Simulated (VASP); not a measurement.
# HgTe (Pm) in VASP: a series of runs

Runs on HgTe. Level: PBE. Tasks: single point.

Everything below comes from runs of VASP 6.6.1. Logs are shortened: lines on timing, memory, paths and dates and some standing lists are left out, and cuts for length are marked.

## 1. The cell of the first run

Symmetry: Pm, No. 6, monoclinic system. The conventional cell has a = 4.572 Å, b = 5.878 Å, c = 4.572 Å, α = 90.00°, β = 99.08°, γ = 90.00°. Within 3.7 Å of Hg (site symmetry m) lie 5 Te at 2.84 to 3.20 Å. Hg (site symmetry m) has 5 Te at 2.88 to 3.16 Å and 2 Hg at 3.76 Å within 3.8 Å. Within 3.7 Å of Te (site symmetry m) lie 5 Hg at 2.84 to 3.20 Å. Te (site symmetry m) has 5 Hg at 2.88 to 3.16 Å within 3.8 Å.

## 2. Single point, PBE (all Te atoms moved -0.200 Å, as atom 3 along Cartesian [1 1 0])

INCAR reads:

```
PREC     = Accurate       # precision mode
ENCUT    = 520            # plane-wave cutoff, eV
EDIFF    = 1E-7           # SCF threshold, eV
ISMEAR   = 0              # smearing method
SIGMA    = 0.15           # smearing width, eV
LREAL    = F              # projectors in reciprocal space
LASPH    = T              # aspherical terms in the spheres
NELM     = 100            # most SCF steps
ALGO     = Normal         # electronic algorithm
ISIF     = 2              # what is computed and relaxed
LWAVE    = F              # write WAVECAR
LCHARG   = F              # write CHGCAR
GGA      = PE             # functional
NBANDS   = 26             # bands
```

KPOINTS reads:

```
regular mesh
0
Gamma
  10 10 8
```

POSCAR reads:

```
HgTe
1.0
    2.9664296394     -3.4783879297      0.0000000000
    2.9664296394      3.4783879297      0.0000000000
    0.0000000000      0.0000000000      5.8781768394
Hg Te
2 2
Direct
    0.3319444959      0.6680555041      0.7500000000
    0.6680555041      0.3319444959      0.2500000000
    0.7672461157      0.1850799552      0.7500000000
    0.2257371099      0.7265889610      0.2500000000
```

Potentials or basis: VASP PAW PBE potentials, release 64 (Hg, Te).

Launch:

```bash
$ cat potpaw_PBE.64/Hg/POTCAR potpaw_PBE.64/Te/POTCAR > POTCAR
$ mpirun -np 1 vasp_std > vasp.out
```

OUTCAR:

```text
PREC = Accurate
   ENCUT = 520
   EDIFF = 1E-7
   ISMEAR = 0
   LREAL = F
   LASPH = T
   NELM = 100
   ISIF = 2
   GGA = PE

 ion  position               nearest neighbor table
   1  0.332  0.668  0.750-   3 2.84   4 3.00   4 3.00   3 3.12   3 3.20   2 3.76   2 3.76   3 3.77

   2  0.668  0.332  0.250-   4 2.88   4 2.91   3 3.06   3 3.06   4 3.16   1 3.76   1 3.76
   3  0.767  0.185  0.750-   1 2.84   2 3.06   2 3.06   1 3.12   1 3.20   1 3.77
   4  0.226  0.727  0.250-   2 2.88   2 2.91   1 3.00   1 3.00   2 3.16

  LATTYP: Found a base centered orthorhombic cell.
 ALAT       =     5.9328592788
 B/A-ratio  =     1.1725839991
 C/A-ratio  =     0.9907831221

  Lattice vectors:

 A1 = (   2.9664296394,  -3.4783879297,   0.0000000000)
 A2 = (   2.9664296394,   3.4783879297,   0.0000000000)
 A3 = (   0.0000000000,   0.0000000000,   5.8781768394)

Analysis of symmetry for initial positions (statically):
=====================================================================
 Subroutine PRICEL returns:
 Original cell was already a primitive cell.

 Routine SETGRP: Setting up the symmetry group for a
 base centered orthorhombic supercell.

 Subroutine GETGRP returns: Found  2 space group operations
 (whereof  1 operations were pure point group operations)
 out of a pool of  8 trial point group operations.

The static configuration has the point symmetry C_1 .
 The point group associated with its full space group is C_1h.

Analysis of symmetry for dynamics (positions and initial velocities):
=====================================================================
 Subroutine PRICEL returns:
 Original cell was already a primitive cell.

 Routine SETGRP: Setting up the symmetry group for a
 base centered orthorhombic supercell.

 Subroutine GETGRP returns: Found  2 space group operations
 (whereof  1 operations were pure point group operations)
 out of a pool of  8 trial point group operations.

The dynamic configuration has the point symmetry C_1 .
 The point group associated with its full space group is C_1h.

 Subroutine INISYM returns: Found  2 space group operations
 (whereof  1 operations are pure point group operations),
 and found     1 'primitive' translations

----------------------------------------------------------------------------------------

                                     Primitive cell

  volume of cell :     121.3067

  direct lattice vectors                    reciprocal lattice vectors
     2.966429639 -3.478387930  0.000000000     0.168552793 -0.143744749  0.000000000
     2.966429639  3.478387930  0.000000000     0.168552793  0.143744749  0.000000000
     0.000000000  0.000000000  5.878176839     0.000000000  0.000000000  0.170120775

  length of vectors
     4.571530093  4.571530093  5.878176839     0.221523355  0.221523355  0.170120775

  position of ions in fractional coordinates (direct lattice)
     0.331944496  0.668055504  0.750000000
     0.668055504  0.331944496  0.250000000
     0.767246116  0.185079955  0.750000000
     0.225737110  0.726588961  0.250000000

  ion indices of the primitive-cell ions
   primitive index   ion index
                 1           1
                 2           2
                 3           3
                 4           4

----------------------------------------------------------------------------------------

 KPOINTS: regular mesh

Automatic generation of k-mesh.
 Grid dimensions read from file:
 generate k-points for:   10   10    8

 Generating k-lattice:

  Cartesian coordinates                     Fractional coordinates (reciprocal lattice)
     0.016855279 -0.014374475  0.000000000     0.100000000  0.000000000  0.000000000
     0.016855279  0.014374475  0.000000000     0.000000000  0.100000000  0.000000000
     0.000000000  0.000000000  0.021265097     0.000000000  0.000000000  0.125000000

  Length of vectors
     0.022152335  0.022152335  0.021265097

  Shift w.r.t. Gamma in fractional coordinates (k-lattice)
     0.000000000  0.000000000  0.000000000

 Subroutine IBZKPT returns following result:
 ===========================================

 Found    260 irreducible k-points:

 Following reciprocal coordinates:
            Coordinates               Weight
  0.000000  0.000000  0.000000      1.000000
  0.100000  0.000000  0.000000      2.000000
  0.000000  0.100000  0.000000      2.000000
  0.200000  0.000000  0.000000      2.000000
  0.000000  0.200000  0.000000      2.000000
  0.300000  0.000000  0.000000      2.000000
[... 16 lines left out ...]
 -0.300000  0.100000  0.000000      2.000000
  0.100000 -0.300000  0.000000      2.000000
 [... further k-points ...]
   k-points           NKPTS =    260   k-points in BZ     NKDIM =    260   number of bands    NBANDS=     26
   number of dos      NEDOS =    301   number of ions     NIONS =      4
   total plane-waves  NPLWV =  62208
   dimension x,y,z NGX =    36 NGY =   36 NGZ =   48
   dimension x,y,z NGXF=    72 NGYF=   72 NGZF=   96
   ions per type =               2   2
   NGX,Y,Z   is equivalent  to a cutoff of  13.09, 13.09, 13.58 a.u.
   NGXF,Y,Z  is equivalent  to a cutoff of  26.18, 26.18, 27.15 a.u.
 SYSTEM =  unknown system
   PREC   = accura    normal or accurate (medium, high low for compatibility)
   ISTART =      0    job   : 0-new  1-cont  2-samecut
   ICHARG =      2    charge: 1-file 2-atom 10-const
   ISPIN  =      1    spin polarized calculation?
   LNONCOLLINEAR =      F non collinear calculations
   LSORBIT =      F    spin-orbit coupling
   LASPH  =      T    aspherical Exc in radial PAW
   ENCUT  =  520.0 eV  38.22 Ry    6.18 a.u.   8.50  8.50 10.93*2*pi/ulx,y,z
   NELM   =    100;   NELMIN=  2; NELMDL= -5     # of ELM steps
   EDIFF  = 0.1E-06   stopping-criterion for ELM
   LREAL  =      F    real-space projection
   EDIFFG = 0.1E-05   stopping-criterion for IOM
   NSW    =      0    number of steps for IOM
   IBRION =     -1    ionic relax: 0-MD 1-quasi-New 2-CG
   NFREE  =      0    steps in history (QN), initial steepest desc. (CG)
   ISIF   =      2    stress and relaxation
   ISYM   =      2    0-nonsym 1-usesym 2-fastsym
   POTIM  = 0.5000    time-step for ionic-motion
   TEBEG  =    0.0;   TEEND  =   0.0 temperature during run
   PSTRESS=    0.0 pullay stress
   NELECT =      36.0000    total number of electrons
   NUPDOWN=      -1.0000    fix difference up-down
   EMIN   =  10.00;   EMAX   =-10.00  energy-range for DOS
   EFERMI =   0.00;   METHOD = LEGACY
   ISMEAR =     0;   SIGMA  =   0.15  broadening in eV -4-tet -1-fermi 0-gaus
   EFERMI_NEDOS =   21; number of points for ismear=-14 and -15
   IALGO  =     38    algorithm
   IMIX   =      4    mixing-type and parameters
     AMIX     =   0.40;   BMIX     =  1.00
     AMIX_MAG =   1.60;   BMIX_MAG =  1.00
  volume/ion in A,a.u.               =      30.33       204.65
  Fermi-wavevector in a.u.,A,eV,Ry     =   1.091979  2.063540 16.223819  1.192417
  Thomas-Fermi vector in A             =   2.228235
   LORBIT       =      0    0 simple, 1 ext, 2 COOP (PROOUT), +10 PAW based schemes
   GGA     = PE    functional components
   LHFCALC =     F    Hartree Fock is set to
   AEXX    =    0.0000 exact exchange contribution
   IVDW    =     0    specifies the selected vdW correction
   LEPSILON=     F    determine dielectric tensor
   LRPA    =     F    only Hartree local field effects (RPA)
 non-spin polarized calculation
 Gauss-broadening in eV      SIGMA  =   0.15
  energy-cutoff  :      520.00
  volume of cell :      121.31
 maximum number of plane-waves:      3294
 NGX is ok and might be reduce to    36
   NGX = 17   NGY = 17   NGZ = 21

 number of electron      35.9999999 magnetization

 Free energy of the ion-electron system (eV)
  ---------------------------------------------------
  ext. energy  EPLUGINS =         0.00000000
  ---------------------------------------------------
  free energy    TOTEN  =        -6.57965620 eV

  energy without entropy =       -6.56152092  energy(sigma->0) =       -6.57058856

 E-fermi :   3.7258     XC(G=0):  -9.5143

 val. band max:        3.7232947182   @ k =   0.1000   0.4000  -0.3750
 cond. band min:       3.7281610671   @ k =   0.0000   0.3000  -0.2500
 fundamental gap:      0.0048663488
 Fermi energy:         3.7258356278

 k-point     1 :       0.0000    0.0000    0.0000
  band No.  band energies     occupation
      1      -8.0612      2.00000
      2      -7.0066      2.00000
      3      -3.0916      2.00000
      4      -2.9656      2.00000
      5      -2.9577      2.00000
      6      -2.9117      2.00000
[... 18 lines left out ...]
     25      10.6623      0.00000
     26      11.1785      0.00000

 k-point     2 :       0.1000    0.0000    0.0000
  band No.  band energies     occupation
      1      -8.0155      2.00000
      2      -6.9953      2.00000
      3      -3.1109      2.00000
      4      -3.0021      2.00000
      5      -2.9298      2.00000
      6      -2.9198      2.00000
[... 18 lines left out ...]
     25      10.6241      0.00000
     26      11.4145      0.00000

 k-point     3 :       0.0000    0.1000    0.0000
  band No.  band energies     occupation
      1      -8.0164      2.00000
      2      -6.9954      2.00000
      3      -3.1159      2.00000
      4      -2.9965      2.00000
      5      -2.9410      2.00000
      6      -2.9194      2.00000
[... 18 lines left out ...]
     25      10.7031      0.00000
     26      11.4172      0.00000

 k-point     4 :       0.2000    0.0000    0.0000
  band No.  band energies     occupation
      1      -7.8847      2.00000
      2      -6.9724      2.00000
      3      -3.1525      2.00000
      4      -3.0679      2.00000
      5      -2.9445      2.00000
      6      -2.8904      2.00000
[... 18 lines left out ...]
     25      10.7378      0.00000
     26      11.0294      0.00000
[... 496 lines left out ...]
      1      -7.5402      2.00000
      2      -6.9966      2.00000
      3      -3.2208      2.00000
      4      -3.0994      2.00000
      5      -2.9948      2.00000
      6      -2.9103      2.00000
[... 18 lines left out ...]
     25      10.3763      0.00000
     26      10.9255      0.00000

 k-point    23 :      -0.3000    0.1000    0.0000
  band No.  band energies     occupation
      1      -7.7293      2.00000
      2      -6.9766      2.00000
      3      -3.1499      2.00000
      4      -3.0489      2.00000
      5      -2.9668      2.00000
      6      -2.9062      2.00000
[... 18 lines left out ...]
     25      10.4008      0.00000
     26      11.0404      0.00000

 k-point    24 :       0.1000   -0.3000    0.0000
  band No.  band energies     occupation
      1      -7.7368      2.00000
      2      -6.9752      2.00000
      3      -3.1793      2.00000
      4      -3.0375      2.00000
      5      -2.9599      2.00000
      6      -2.9057      2.00000
[... 18 lines left out ...]
     25      10.4838      0.00000
     26      11.0405      0.00000

 [... further k-points ...]

------------------------ aborting loop because EDIFF is reached ----------------------------------------

  FORCE on cell =-STRESS in cart. coord.  units (eV):
  Direction    XX          YY          ZZ          XY          YZ          ZX
  --------------------------------------------------------------------------------------
  -------------------------------------------------------------------------------------
  Total        1.0051147      0.3046568      0.1225227     -0.0902644      0.0000000      0.0000000
  in kB       13.2752132      4.0238036      1.6182387     -1.1921809      0.0000000      0.0000000
  external PRESSURE =       6.3057518 kB  Pullay stress =       0.0000000 kB

 VOLUME and BASIS-vectors are now :
 -----------------------------------------------------------------------------
  energy-cutoff  :      520.00
  volume of cell :      121.31
      direct lattice vectors                 reciprocal lattice vectors
     2.966429639 -3.478387930  0.000000000     0.168552793 -0.143744749  0.000000000
     2.966429639  3.478387930  0.000000000     0.168552793  0.143744749  0.000000000
     0.000000000  0.000000000  5.878176839     0.000000000  0.000000000  0.170120775

 POSITION                                       TOTAL-FORCE (eV/Angst)
 -----------------------------------------------------------------------------------
      2.96643      1.16912      4.40863        -0.443241     -0.084868      0.000000
      2.96643     -1.16912      1.46954        -0.320334     -0.156456      0.000000
      2.82501     -2.02500      4.40863         0.459166      0.097559      0.000000
      2.82501      1.74216      1.46954         0.304408      0.143764      0.000000
 -----------------------------------------------------------------------------------
    total drift:                               -0.000266     -0.000136      0.000000

  FREE ENERGIE OF THE ION-ELECTRON SYSTEM (eV)
  ---------------------------------------------------
  free  energy   TOTEN  =        -6.5796562010 eV

  energy  without entropy=       -6.5615209232  energy(sigma->0) =       -6.57058856
```

Run time: 8.5 min. Hardware: 1 thread of Intel Xeon Platinum 8488C (Sapphire Rapids), shared host; peak memory 0.77 GiB.

Results:

* Free energy: -6.5797 eV
* Pressure: 0.6 GPa
* Largest force: 0.469 eV/Å
* Band gap on the k mesh: zero (band 18 reaches 4.24 eV, above the bottom of band 19 at 2.13 eV)

Forces in eV/Å, atoms in the order of the input:
```
Hg  -0.443 -0.085  0.000
Hg  -0.320 -0.156  0.000
Te   0.459  0.098  0.000
Te   0.304  0.144  0.000
```

Caveat: the cell differs from its parent crystal (all Te atoms moved -0.200 Å, as atom 3 along Cartesian [1 1 0]); spin-orbit coupling is left out, which moves the levels of the heavy elements.

## 3. Single point, PBE (all Te atoms moved +0.150 Å, as atom 3 along Cartesian [1 1 0])

INCAR reads:

```
SYSTEM = HgTe
PREC = Accurate ; ENCUT = 520
EDIFF = 1E-6 ; ISMEAR = 0
SIGMA = 0.15 ; LREAL = .FALSE.
LASPH = .TRUE. ; NELM = 60
ALGO = Normal ; ISIF = 2
LWAVE = .FALSE. ; LCHARG = .TRUE.
GGA = PE ; LELF = .TRUE.
LVHAR = .TRUE. ; NBANDS = 26
```

KPOINTS reads:

```
regular mesh
0
G
  10 10 8
  0 0 0
```

POSCAR: that of step 2 with these lines changed.

```diff
@@ -10,3 +10,3 @@
     0.6680555041      0.3319444959      0.2500000000
-    0.7672461157      0.1850799552      0.7500000000
-    0.2257371099      0.7265889610      0.2500000000
+    0.7733857933      0.2623696535      0.7500000000
+    0.2318767875      0.8038786593      0.2500000000
```

Potentials or basis: VASP PAW PBE potentials, release 64 (Hg, Te).

Launch:

```bash
$ cat potpaw_PBE.64/Hg/POTCAR potpaw_PBE.64/Te/POTCAR > POTCAR
$ mpirun -np 1 vasp_std > vasp.out
```

Wall time 9.8 min (1 thread of Intel Xeon Platinum 8488C (Sapphire Rapids), shared host); peak memory 0.76 GiB.

The run converged. Its results:

```
Free energy            : -6.6105 eV
Pressure               : 0.4 GPa
Largest force          : 0.332 eV/Å
Band gap on the k mesh : zero (band 18 reaches 4.24 eV, above the bottom of band 19 at 2.10 eV)
```

Forces on the atoms (eV/Å):
```
Hg   0.247  0.109  0.000
Hg   0.315  0.070  0.000
Te  -0.238 -0.106  0.000
Te  -0.324 -0.074  0.000
```

Stress tensor (GPa, compression positive):
```
 0.80 -0.06  0.00
-0.06  0.24  0.00
 0.00  0.00  0.13
```

Levels at points of the mesh, in eV from the Fermi level:
```tsv
k point	band 15	band 16	band 17	band 18	band 19	band 20	band 21	band 22
(0.00, 0.00, 0.00)	-2.33	-2.19	-0.87	-0.46	-0.37	-0.08	4.14	5.53
(0.50, 0.00, 0.00)	-2.45	-1.85	-0.83	-0.48	1.58	2.60	3.31	4.57
(0.00, 0.50, 0.00)	-2.46	-1.83	-0.74	-0.54	1.52	2.62	3.34	4.46
(0.50, 0.50, 0.00)	-2.26	-2.20	-1.77	-1.66	-1.62	-1.08	3.69	5.38
(0.00, 0.00, 0.50)	-1.81	-1.64	-1.00	-0.92	1.44	1.52	4.78	4.82
(0.50, 0.00, 0.50)	-0.90	-0.64	0.34	0.49	2.10	2.15	3.85	3.86
(0.00, 0.50, 0.50)	-0.86	-0.68	0.41	0.45	1.92	2.32	3.75	3.93
(0.50, 0.50, 0.50)	-2.84	-2.83	-2.81	-2.69	2.17	2.17	5.36	5.40
```

Caveat: the cell differs from its parent crystal (all Te atoms moved +0.150 Å, as atom 3 along Cartesian [1 1 0]); spin-orbit coupling is left out, which moves the levels of the heavy elements.
